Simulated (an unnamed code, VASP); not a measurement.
**TaCl3F: VASP beside the unnamed code**

```xyz
10
Lattice="5.6315 -3.3000 0.0000 5.6315 3.3000 0.0000 -5.1269 0.0000 5.8784" Properties=species:S:1:pos:R:3 pbc="T T T"
Ta    5.6315    1.8480    0.0000
Ta    5.6315   -1.8480    0.0000
Cl    4.6762   -1.5510    4.0914
Cl    4.6762    1.5510    4.0914
Cl   -3.7636    0.0000    4.7027
Cl    9.8997    0.0000    1.1757
Cl    4.3235    0.0000    1.1639
Cl    1.8126    0.0000    4.7145
F     6.8266    1.7490    1.4578
F     6.8266   -1.7490    1.4578
```

Alike in both runs: task relaxation of cell and atoms; functional PBE; k mesh 3 × 3 × 2; occupations gaussian, width 0.15 eV; no spin polarisation.

```csv
,VASP,unnamed code
version,VASP 6.6.1,unnamed code
potentials or method,"VASP PAW PBE potentials, release 64 (Ta_pv, Cl, F)","scalar-relativistic, plane waves, PAW"
plane-wave cutoff (eV),600,420
valence electrons in the cell,78,82
```

```tsv
	VASP	unnamed code	unnamed code less VASP
gap on the k mesh at the Fermi level, each at its own relaxed structure (eV)	1.58	1.55	-0.023
relaxed volume (Å³/atom)	27.59	25.84	-1.748
relaxed length of the cell vector where the two differ most in proportion (Å)	8.770	8.376	-0.3945
```

One of these differences is far larger than is usual between the two programs; its cause wasn't traced. VASP's potentials hold 78 valence electrons a cell and the unnamed code's 82, so a difference there can come from the potentials and not from the codes.

The k mesh is coarse, so the values compare programs but aren't converged. Spin-orbit coupling is off throughout. Noted on VASP's run: the volume moved by over 15 %.

Time and hardware:

|  | VASP | unnamed code |
| --- | --- | --- |
| wall time | not given | 62 s |
| run on | 1 core | 1 thread |
| processor | Intel Xeon 8259CL | Arm Neoverse V1 |
| launch command | `mpirun -np 1 vasp_std > vasp.out` | `dft run input.yaml --threads 1 --pin off --max-ram 2560MiB --backend cpu --events-out ev --progress --plain --runs-dir out` |

Each time is that of a single run on a shared host, so it is rough. The unnamed code's time covers its whole relaxation, of 6 steps. The unnamed code was a development build.
